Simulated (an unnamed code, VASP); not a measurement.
**SiC: VASP beside the unnamed code**

File INCAR:

```
ALGO = Normal
DIPOL = 0.5 0.5 0.645
EDIFF = 1E-6
ENCUT = 520
GGA = CA
GGA_COMPAT = False
IDIPOL = 3
ISIF = 2
ISMEAR = 0
LASPH = True
LCHARG = True
LDIPOL = True
LELF = True
LREAL = False
LVACPOTAV = True
LVHAR = True
LWAVE = False
NBANDS = 26
NELM = 120
NELMDL = -8
PREC = Accurate
SIGMA = 0.04
```

KPOINTS

```
k-points
0
Gamma
  6 6 1
```

Contents of POSCAR:

```
SiC
1.0
    0.0000000281      6.1897165660      0.0000000000
   -5.3604518025     -3.0948582586      0.0000000000
    0.0000000000      0.0000000000     20.9000000000
Si C
4 4
Direct
    0.1666666667      0.3333333333      0.6445784670
    0.1646468225      0.8314630966      0.6445418058
    0.6653637006      0.3327483153      0.6456692357
    0.6648167199      0.8334782901      0.6445764250
    0.3320368538      0.1648116491      0.6460852409
    0.3320542047      0.6661013705      0.6458649572
    0.8333175699      0.1673766170      0.6461184695
    0.8307511455      0.6660659110      0.6460901764
```

Input for the unnamed code:

```yaml
crystal:
  lattice:
    - [2.81e-08, 6.189716566, 0.0]
    - [-5.3604518025, -3.0948582586, 0.0]
    - [0.0, 0.0, 20.9]
  atoms:
    - { symbol: Si, position: [0.1666666667, 0.3333333333, 0.644578467] }
    - { symbol: Si, position: [0.1646468225, 0.8314630966, 0.6445418058] }
    - { symbol: Si, position: [0.6653637006, 0.3327483153, 0.6456692357] }
    - { symbol: Si, position: [0.6648167199, 0.8334782901, 0.644576425] }
    - { symbol: C, position: [0.3320368538, 0.1648116491, 0.6460852409] }
    - { symbol: C, position: [0.3320542047, 0.6661013705, 0.6458649572] }
    - { symbol: C, position: [0.8333175699, 0.167376617, 0.6461184695] }
    - { symbol: C, position: [0.8307511455, 0.666065911, 0.6460901764] }
basis:
  ecutwfc: 420
kpoints:
  mp_grid: { grid: [6, 6, 1] }
hamiltonian:
  xc: lda
  pseudopotentials: { kind: paw, paw: { folder: soft_1 } }
scf:
  occupations: { method: gaussian, width: 0.04 }
  n_extra_bands: 8
  max_iter: 160
output:
  forces: true
  eigenvalues: true
  write_density: true
  write_potential: true
  elf: true
  volumetric_format: npy
efield:
  axis: 3
  dipole_correction: true
```

Alike in both runs: task single point; functional LDA; k mesh 6 × 6 × 1; occupations gaussian, width 0.04 eV; no spin polarisation.

```csv
,VASP,unnamed code
version,VASP 6.6.1,unnamed code
potentials or method,"VASP PAW LDA potentials, release 64 (Si, C)","scalar-relativistic, plane waves, PAW"
plane-wave cutoff (eV),520,420
valence electrons in the cell,32,32
```

VASP gave:

```
gap on the k mesh at the Fermi level (eV) : 2.45
least direct gap on the mesh (eV)         : 2.49
rms of the force components (eV/Å)        : 0.113
```

Question: What did the unnamed code give for the same quantities?

Answer: gap on the k mesh at the Fermi level (eV): 2.46; least direct gap on the mesh (eV): 2.50; rms of the force components (eV/Å): 0.113.

The unnamed code warns that its potentials were made for another functional, while VASP's fit it. LDA's correlation is that of Perdew and Zunger in VASP and of Perdew and Wang (1992) in the unnamed code. Atom by atom the forces differ by 0.000 eV/Å (rms over components). The unnamed code's warnings: xc potential rough in thin density.

Time and hardware:

- unnamed code: 9.3 s of wall time on 4 threads of an Intel Xeon Platinum 8488C (Sapphire Rapids), started by `dft run input.yaml --threads 4 --pin off --max-ram 10240MiB --backend cpu --events-out ev --progress --plain --runs-dir out`.

Each run was timed once on a host shared with other jobs, which can slow it. A run may also have computed things that aren't shown. The unnamed code was a development build. These times show the scale of the cost.
